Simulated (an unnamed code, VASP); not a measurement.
Two plane-wave programs on TlBr

Contents of INCAR:

```
SYSTEM = TlBr
  PREC = Accurate
  ENCUT = 500
  EDIFF = 1E-6
  ISMEAR = -1
  SIGMA = 0.1
  LREAL = .False.
  LASPH = .True.
  NELM = 200
  ALGO = Normal
  ISIF = 2
  LWAVE = .False.
  LCHARG = .False.
  LNONCOLLINEAR = .True.
  MAGMOM = 0 0 0 0 0 0
  LORBIT = 11
  LSORBIT = .True.
  GGA_COMPAT = .False.
  LORBMOM = .True.
  GGA = PE
  NBANDS = 32
```

File KPOINTS:

```
regular mesh
0
Gamma
  7 7 7
  0 0 0
```

Contents of POSCAR:

```
TlBr
1.0
    3.9728360000      0.0000000000      0.0000000000
    0.0000000000      3.9728360000      0.0000000000
    0.0000000000      0.0000000000      3.9728360000
Tl Br
1 1
Direct
    0.0000000000      0.0000000000      0.0000000000
    0.5000000000      0.5000000000      0.5000000000
```

Input for the unnamed code:

```yaml
crystal:
  lattice:
    - [3.972836, 0.0, 0.0]
    - [0.0, 3.972836, 0.0]
    - [0.0, 0.0, 3.972836]
  atoms:
    - { symbol: Tl, position: [0.0, 0.0, 0.0] }
    - { symbol: Br, position: [0.5, 0.5, 0.5] }
  symmetry: { tolerance: 0.0003 }
kpoints:
  mp_grid: { grid: [7, 7, 7], shift: [0, 0, 0] }
  band_path:
    path:
      - [0.0, 0.0, 0.0]
      - [0.0, 0.5, 0.0]
      - [0.5, 0.5, 0.0]
      - [0.0, 0.0, 0.0]
      - [0.5, 0.5, 0.5]
      - [0.0, 0.5, 0.0]
    npoints: 10
magnetization:
  noncollinear: true
  spin_orbit: true
scf:
  occupations: { method: fermi_dirac }
  lower_state_search: "off"
  max_iter: 200
hamiltonian:
  pseudopotentials: { kind: paw_fr }
  xc: pbe
basis:
  ecutwfc: 420
  fft_grid_basis: typed
output:
  forces: true
  stress: true
  eigenvalues: true
  bader: true
  populations: true
  elf: true
  write_potential: true
  volumetric_format: npy
  dos:
    e_range: [-12, 8]
    de: 0.05
    projected: { site_lists: { Br: [Br], Tl: [Tl] } }
    method: { smearing: { sigma: 0.1, scheme: gaussian } }
checkpoint:
  read: saved_state
```

Alike in both runs: task single point; functional PBE; k mesh 7 × 7 × 7; non-collinear spin, spin-orbit coupling.

|  | VASP | unnamed code |
| --- | --- | --- |
| version | VASP 6.6.1 | unnamed code |
| potentials or method | VASP PAW PBE potentials, release 64 (Tl_d, Br) | PAW plane waves |
| plane-wave cutoff (eV) | 500 | 420 |
| occupations | fermi-dirac, width 0.1 eV | fermi-dirac |
| valence electrons in the cell | 20 | 20 |

```csv
,VASP,unnamed code,unnamed code less VASP
pressure (GPa),1.2,1.2,-0.02
```
